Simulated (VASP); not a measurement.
# BP (F-43m) in VASP: a series of runs

BP is run at these levels: r2SCAN; tasks: single point, relaxation of cell and atoms.

Everything below comes from runs of VASP 6.6.1. Logs are shortened: lines on timing, memory, paths and dates and some standing lists are left out, and cuts for length are marked.

### Step 1. The cell of the first run

The structure is cubic, space group F-43m (No. 216). Conventional cell: a = 4.537 Å, b = 4.537 Å, c = 4.537 Å, α = 90.00°, β = 90.00°, γ = 90.00°. Within 2.6 Å of B (site symmetry -43m) lie 4 P at 1.96 Å. P (site symmetry -43m) has 4 B at 1.96 Å within 2.6 Å.

### Step 2. Single point, r2SCAN

Contents of POSCAR:

```
BP
1.0
    0.0000000000      2.2683278632      2.2683278632
    2.2683278632      0.0000000000      2.2683278632
    2.2683278632      2.2683278632      0.0000000000
B P
1 1
Direct
    0.0000000000      0.0000000000      0.0000000000
    0.2500000000      0.2500000000      0.2500000000
```

Contents of INCAR.step1:

```
PREC     = Accurate       # precision mode
ENCUT    = 550            # plane-wave cutoff, eV
ISMEAR   = 0              # smearing method
SIGMA    = 0.01           # smearing width, eV
LREAL    = F              # projectors in reciprocal space
LASPH    = T              # aspherical terms in the spheres
NELM     = 120            # most SCF steps
NBANDS   = 11             # bands
GGA      = PE             # functional
ALGO     = Normal         # electronic algorithm
EDIFF    = 1E-5           # SCF threshold, eV
LWAVE    = T              # write WAVECAR
LCHARG   = F              # write CHGCAR
GGA_COMPAT= F
```

Contents of INCAR.step2:

```
PREC     = Accurate       # precision mode
ENCUT    = 550            # plane-wave cutoff, eV
EDIFF    = 1E-6           # SCF threshold, eV
ISMEAR   = 0              # smearing method
SIGMA    = 0.01           # smearing width, eV
LREAL    = F              # projectors in reciprocal space
LASPH    = T              # aspherical terms in the spheres
NELM     = 120            # most SCF steps
ALGO     = Normal         # electronic algorithm
ISIF     = 2              # what is computed and relaxed
LWAVE    = F              # write WAVECAR
LCHARG   = T              # write CHGCAR
METAGGA  = R2SCAN         # meta-GGA
LMIXTAU  = T            
LELF     = T              # ELF
LVHAR    = T            
NBANDS   = 11             # bands
ISTART   = 1            
GGA_COMPAT= F
```

Contents of KPOINTS:

```
regular mesh
0
Gamma
  8 8 8
```

Potentials or basis: VASP PAW PBE potentials, release 64 (B, P).

Started as:

```sh
cat potpaw_PBE.64/B/POTCAR potpaw_PBE.64/P/POTCAR > POTCAR
cp INCAR.step1 INCAR
mpirun -np 1 vasp_std > vasp.out
cp INCAR.step2 INCAR
mpirun -np 1 vasp_std > vasp.out
```

OUTCAR:

```text
PREC = Accurate
   ENCUT = 550
   EDIFF = 1E-6
   ISMEAR = 0
   LREAL = F
   LASPH = T
   NELM = 120
   ISIF = 2
   METAGGA = R2SCAN
   ISTART = 1

 ion  position               nearest neighbor table
   1  0.000  0.000  0.000-   2 1.96   2 1.96   2 1.96   2 1.96
   2  0.250  0.250  0.250-   1 1.96   1 1.96   1 1.96   1 1.96

  LATTYP: Found a face centered cubic cell.
 ALAT       =     4.5366557264

  Lattice vectors:

 A1 = (   0.0000000000,   2.2683278632,   2.2683278632)
 A2 = (   2.2683278632,   0.0000000000,   2.2683278632)
 A3 = (   2.2683278632,   2.2683278632,   0.0000000000)

Analysis of symmetry for initial positions (statically):
=====================================================================
 Subroutine PRICEL returns:
 Original cell was already a primitive cell.

 Routine SETGRP: Setting up the symmetry group for a
 face centered cubic supercell.

 Subroutine GETGRP returns: Found 24 space group operations
 (whereof 24 operations were pure point group operations)
 out of a pool of 48 trial point group operations.

The static configuration has the point symmetry T_d .

Analysis of symmetry for dynamics (positions and initial velocities):
=====================================================================
 Subroutine PRICEL returns:
 Original cell was already a primitive cell.

 Routine SETGRP: Setting up the symmetry group for a
 face centered cubic supercell.

 Subroutine GETGRP returns: Found 24 space group operations
 (whereof 24 operations were pure point group operations)
 out of a pool of 48 trial point group operations.

The dynamic configuration has the point symmetry T_d .

 Subroutine INISYM returns: Found 24 space group operations
 (whereof 24 operations are pure point group operations),
 and found     1 'primitive' translations

----------------------------------------------------------------------------------------

                                     Primitive cell

  volume of cell :      23.3425

  direct lattice vectors                    reciprocal lattice vectors
     0.000000000  2.268327863  2.268327863    -0.220426689  0.220426689  0.220426689
     2.268327863  0.000000000  2.268327863     0.220426689 -0.220426689  0.220426689
     2.268327863  2.268327863  0.000000000     0.220426689  0.220426689 -0.220426689

  length of vectors
     3.207900028  3.207900028  3.207900028     0.381790224  0.381790224  0.381790224

  position of ions in fractional coordinates (direct lattice)
     0.000000000  0.000000000  0.000000000
     0.250000000  0.250000000  0.250000000

  ion indices of the primitive-cell ions
   primitive index   ion index
                 1           1
                 2           2

----------------------------------------------------------------------------------------

 KPOINTS: regular mesh

Automatic generation of k-mesh.
 Grid dimensions read from file:
 generate k-points for:    8    8    8

 Generating k-lattice:

  Cartesian coordinates                     Fractional coordinates (reciprocal lattice)
    -0.027553336  0.027553336  0.027553336     0.125000000  0.000000000  0.000000000
     0.027553336 -0.027553336  0.027553336     0.000000000  0.125000000  0.000000000
     0.027553336  0.027553336 -0.027553336     0.000000000  0.000000000  0.125000000

  Length of vectors
     0.047723778  0.047723778  0.047723778

  Shift w.r.t. Gamma in fractional coordinates (k-lattice)
     0.000000000  0.000000000  0.000000000

 Subroutine IBZKPT returns following result:
 ===========================================

 Found     29 irreducible k-points:

 Following reciprocal coordinates:
            Coordinates               Weight
  0.000000  0.000000  0.000000      1.000000
  0.125000  0.000000  0.000000      8.000000
  0.250000  0.000000  0.000000      8.000000
  0.375000  0.000000  0.000000      8.000000
  0.500000  0.000000  0.000000      4.000000
  0.125000  0.125000  0.000000      6.000000
[... 16 lines left out ...]
  0.500000  0.250000  0.125000     48.000000
 -0.375000  0.250000  0.125000     24.000000
 [... further k-points ...]
   k-points           NKPTS =     29   k-points in BZ     NKDIM =     29   number of bands    NBANDS=     11
   number of dos      NEDOS =    301   number of ions     NIONS =      2
   total plane-waves  NPLWV =  21952
   dimension x,y,z NGX =    28 NGY =   28 NGZ =   28
   dimension x,y,z NGXF=    56 NGYF=   56 NGZF=   56
   ions per type =               1   1
   NGX,Y,Z   is equivalent  to a cutoff of  14.51, 14.51, 14.51 a.u.
   NGXF,Y,Z  is equivalent  to a cutoff of  29.02, 29.02, 29.02 a.u.
 SYSTEM =  unknown system
   PREC   = accura    normal or accurate (medium, high low for compatibility)
   ISTART =      1    job   : 0-new  1-cont  2-samecut
   ICHARG =      0    charge: 1-file 2-atom 10-const
   ISPIN  =      1    spin polarized calculation?
   LNONCOLLINEAR =      F non collinear calculations
   LSORBIT =      F    spin-orbit coupling
   LASPH  =      T    aspherical Exc in radial PAW
   ENCUT  =  550.0 eV  40.42 Ry    6.36 a.u.   6.13  6.13  6.13*2*pi/ulx,y,z
   NELM   =    120;   NELMIN=  2; NELMDL=  0     # of ELM steps
   EDIFF  = 0.1E-05   stopping-criterion for ELM
   LREAL  =      F    real-space projection
   EDIFFG = 0.1E-04   stopping-criterion for IOM
   NSW    =      0    number of steps for IOM
   IBRION =     -1    ionic relax: 0-MD 1-quasi-New 2-CG
   NFREE  =      0    steps in history (QN), initial steepest desc. (CG)
   ISIF   =      2    stress and relaxation
   ISYM   =      2    0-nonsym 1-usesym 2-fastsym
   POTIM  = 0.5000    time-step for ionic-motion
   TEBEG  =    0.0;   TEEND  =   0.0 temperature during run
   PSTRESS=    0.0 pullay stress
   NELECT =       8.0000    total number of electrons
   NUPDOWN=      -1.0000    fix difference up-down
   EMIN   =  10.00;   EMAX   =-10.00  energy-range for DOS
   EFERMI =   0.00;   METHOD = LEGACY
   ISMEAR =     0;   SIGMA  =   0.01  broadening in eV -4-tet -1-fermi 0-gaus
   EFERMI_NEDOS =   21; number of points for ismear=-14 and -15
   IALGO  =     38    algorithm
   IMIX   =      4    mixing-type and parameters
     AMIX     =   0.40;   BMIX     =  1.00
     AMIX_MAG =   1.60;   BMIX_MAG =  1.00
  volume/ion in A,a.u.               =      11.67        78.76
  Fermi-wavevector in a.u.,A,eV,Ry     =   1.145660  2.164983 17.858141  1.312536
  Thomas-Fermi vector in A             =   2.282347
   LORBIT       =      0    0 simple, 1 ext, 2 COOP (PROOUT), +10 PAW based schemes
   METAGGA = R2SCAN    functional components
   LHFCALC =     F    Hartree Fock is set to
   AEXX    =    0.0000 exact exchange contribution
   IVDW    =     0    specifies the selected vdW correction
   LEPSILON=     F    determine dielectric tensor
   LRPA    =     F    only Hartree local field effects (RPA)
 non-spin polarized calculation
 Gauss-broadening in eV      SIGMA  =   0.01
  energy-cutoff  :      550.00
  volume of cell :       23.34
 maximum number of plane-waves:       701
 NGX is ok and might be reduce to    28

 number of electron       8.0000000 magnetization

 Free energy of the ion-electron system (eV)
  ---------------------------------------------------
  ext. energy  EPLUGINS =         0.00000000
  ---------------------------------------------------
  free energy    TOTEN  =       -17.31052128 eV

  energy without entropy =      -17.31052128  energy(sigma->0) =      -17.31052128

 E-fermi :   7.5524     XC(G=0): -11.5045

 val. band max:        7.3998863181   @ k =   0.0000   0.0000   0.0000
 cond. band min:       8.8760101577   @ k =   0.3750   0.3750   0.0000
 fundamental gap:      1.4761238396
 Fermi energy:         7.5524229774

 k-point     1 :       0.0000    0.0000    0.0000
  band No.  band energies     occupation
      1      -8.8674      2.00000
      2       7.3999      2.00000
      3       7.3999      2.00000
      4       7.3999      2.00000
      5      11.0417      0.00000
      6      11.0417      0.00000
      7      11.0417      0.00000
      8      15.4250      0.00000
      9      19.8106      0.00000
     10      20.0491      0.00000
     11      20.0491      0.00000

 k-point     2 :       0.1250    0.0000    0.0000
  band No.  band energies     occupation
      1      -8.5718      2.00000
      2       5.4472      2.00000
      3       6.9467      2.00000
      4       6.9467      2.00000
      5      11.6484      0.00000
      6      11.6722      0.00000
      7      11.6722      0.00000
      8      16.2453      0.00000
      9      19.1502      0.00000
     10      19.1502      0.00000
     11      20.6770      0.00000

 k-point     3 :       0.2500    0.0000    0.0000
  band No.  band energies     occupation
      1      -7.7047      2.00000
      2       2.2987      2.00000
      3       6.2154      2.00000
      4       6.2154      2.00000
      5      11.7607      0.00000
      6      12.4920      0.00000
      7      12.4920      0.00000
      8      17.7954      0.00000
      9      18.9167      0.00000
     10      18.9167      0.00000
     11      21.3381      0.00000

 k-point     4 :       0.3750    0.0000    0.0000
  band No.  band energies     occupation
      1      -6.3779      2.00000
      2      -0.5684      2.00000
      3       5.7080      2.00000
      4       5.7080      2.00000
      5      11.6134      0.00000
      6      12.5459      0.00000
      7      12.5459      0.00000
      8      18.3749      0.00000
      9      20.7114      0.00000
     10      20.7114      0.00000
     11      22.1757      0.00000
[... 239 lines left out ...]
 k-point    22 :       0.3750    0.2500    0.1250
  band No.  band energies     occupation
      1      -6.9427      2.00000
      2       2.1868      2.00000
      3       3.4127      2.00000
      4       5.3104      2.00000
      5      11.1631      0.00000
      6      13.8226      0.00000
      7      14.0717      0.00000
      8      15.4497      0.00000
      9      19.7037      0.00000
     10      22.1786      0.00000
     11      24.0478      0.00000

 k-point    23 :       0.5000    0.2500    0.1250
  band No.  band energies     occupation
      1      -5.6457      2.00000
      2      -0.0915      2.00000
      3       2.7211      2.00000
      4       4.5038      2.00000
      5      11.8597      0.00000
      6      13.2578      0.00000
      7      15.2577      0.00000
      8      16.3057      0.00000
      9      20.6862      0.00000
     10      21.5977      0.00000
     11      25.5031      0.00000

 k-point    24 :      -0.3750    0.2500    0.1250
  band No.  band energies     occupation
      1      -4.6693      2.00000
      2      -1.5140      2.00000
      3       2.6339      2.00000
      4       4.1175      2.00000
      5      11.9600      0.00000
      6      12.9618      0.00000
      7      16.3035      0.00000
      8      17.9155      0.00000
      9      18.4918      0.00000
     10      22.7119      0.00000
     11      25.2112      0.00000

 [... further k-points ...]

------------------------ aborting loop because EDIFF is reached ----------------------------------------

  FORCE on cell =-STRESS in cart. coord.  units (eV):
  Direction    XX          YY          ZZ          XY          YZ          ZX
  --------------------------------------------------------------------------------------
  -------------------------------------------------------------------------------------
  Total       -0.0747599     -0.0747599     -0.0747599     -0.0000000      0.0000000      0.0000000
  in kB       -5.1313492     -5.1313492     -5.1313492     -0.0000000      0.0000000      0.0000000
  external PRESSURE =      -5.1313492 kB  Pullay stress =       0.0000000 kB

 VOLUME and BASIS-vectors are now :
 -----------------------------------------------------------------------------
  energy-cutoff  :      550.00
  volume of cell :       23.34
      direct lattice vectors                 reciprocal lattice vectors
     0.000000000  2.268327863  2.268327863    -0.220426689  0.220426689  0.220426689
     2.268327863  0.000000000  2.268327863     0.220426689 -0.220426689  0.220426689
     2.268327863  2.268327863  0.000000000     0.220426689  0.220426689 -0.220426689

 POSITION                                       TOTAL-FORCE (eV/Angst)
 -----------------------------------------------------------------------------------
      0.00000      0.00000      0.00000         0.000000      0.000000      0.000000
      1.13416      1.13416      1.13416        -0.000000     -0.000000     -0.000000
 -----------------------------------------------------------------------------------
    total drift:                               -0.000000     -0.000000     -0.000000

  FREE ENERGIE OF THE ION-ELECTRON SYSTEM (eV)
  ---------------------------------------------------
  free  energy   TOTEN  =       -17.3105212821 eV

  energy  without entropy=      -17.3105212821  energy(sigma->0) =      -17.31052128
```

Run time: 40 s. Hardware: 1 thread of Intel Xeon 8481C, shared host; peak memory 0.16 GiB.

Results:

* Free energy: -17.3105 eV
* Pressure: -0.5 GPa
* Band gap on the k mesh: 1.48 eV (least direct gap 3.64 eV)

Levels at points of the mesh, in eV from the valence-band top:
```
           k point  band 1  band 2  band 3  band 4  band 5  band 6  band 7  band 8
(0.00, 0.00, 0.00)  -16.27    0.00    0.00    0.00    3.64    3.64    3.64    8.03
(0.50, 0.00, 0.00)  -12.77   -9.51   -1.87   -1.87    4.14    5.03    5.03   10.92
(0.50, 0.50, 0.00)  -11.10   -9.13   -4.35   -4.35    1.54    1.91   13.07   13.07
```

Caveat: the PAW data sets were made with another functional, which shifts forces and pressure a little.

### Step 3. Relaxation of cell and atoms, r2SCAN

This run uses another cell than the first one, of 11.70 Å³/atom.

Contents of POSCAR:

```
BP
1.0
    0.0000000000      2.2700000000      2.2700000000
    2.2700000000      0.0000000000      2.2700000000
    2.2700000000      2.2700000000      0.0000000000
B P
1 1
Direct
    0.0000000000      0.0000000000      0.0000000000
    0.2500000000      0.2500000000      0.2500000000
```

Contents of INCAR.step1:

```
SYSTEM = BP
ALGO = Normal
EDIFF = 1E-5
EDIFFG = -0.005
ENCUT = 550
GGA = PE
GGA_COMPAT = .FALSE.
IBRION = 2
ISIF = 3
ISMEAR = 0
LASPH = .TRUE.
LCHARG = .FALSE.
LREAL = .FALSE.
LWAVE = .TRUE.
NELM = 120
NELMIN = 4
NSW = 100
PREC = Accurate
SIGMA = 0.01
```

Contents of INCAR.step2:

```
SYSTEM = BP
ALGO = Normal
EDIFF = 1E-7
EDIFFG = -0.002
ENCUT = 550
GGA_COMPAT = .FALSE.
IBRION = 2
ISIF = 3
ISMEAR = 0
ISTART = 1
LASPH = .TRUE.
LCHARG = .FALSE.
LMIXTAU = .TRUE.
LREAL = .FALSE.
LWAVE = .FALSE.
METAGGA = R2SCAN
NELM = 120
NELMIN = 4
NSW = 80
PREC = Accurate
SIGMA = 0.01
```

Contents of KPOINTS:

```
k-points
0
G
  8 8 8
  0 0 0
```

Potentials or basis: VASP PAW PBE potentials, release 64 (B, P).

Started as:

```sh
cat potpaw_PBE.64/B/POTCAR potpaw_PBE.64/P/POTCAR > POTCAR
cp INCAR.step1 INCAR
mpirun -np 1 vasp_std > vasp.out
cp INCAR.step2 INCAR
mpirun -np 1 vasp_std > vasp.out
```

Wall time 80 s (1 thread of Intel Xeon 8481C, shared host); peak memory 0.16 GiB.

The run converged. Its results:

- Free energy: -17.3107 eV
- Relaxed volume: 11.64 Å³/atom
- Relaxed cell: a = 3.205 Å, b = 3.205 Å, c = 3.205 Å, α = 60.00°, β = 60.00°, γ = 60.00°
- Space group after relaxing (to 0.1 Å): F-43m (No. 216)
- Energy gained by relaxing: 0.2 meV/atom
- Ionic steps: 3
- Pressure after relaxing: 0.0 GPa
- Band gap on the k mesh: 1.47 eV (least direct gap 3.65 eV)

The path:
```tsv
step	energy change (eV)	largest force (eV/Å)	pressure (GPa)	volume (Å³)
1	0.0000	0.0000	-0.88	23.39
2	-0.0001	0.0000	0.70	23.18
3	-0.0003	0.0000	0.01	23.27
```

Final structure:
```yaml
crystal:
  lattice:
    - [0.00000, 2.26602, 2.26602]
    - [2.26602, 0.00000, 2.26602]
    - [2.26602, 2.26602, 0.00000]
  atoms:
    - { symbol: B, position: [0.00000, 0.00000, 0.00000] }
    - { symbol: P, position: [0.25000, 0.25000, 0.25000] }
```

Levels at points of the mesh, in eV from the valence-band top:
```
           k point  band 2  band 3  band 4  band 5  band 6  band 7
(0.00, 0.00, 0.00)    0.00    0.00    0.00    3.65    3.65    3.65
(0.50, 0.00, 0.00)   -9.53   -1.87   -1.87    4.16    5.03    5.03
(0.50, 0.50, 0.00)   -9.15   -4.36   -4.36    1.53    1.91   13.10
```

Caveat: the PAW data sets were made with another functional, which shifts forces and pressure a little. A k mesh can miss the band edges.
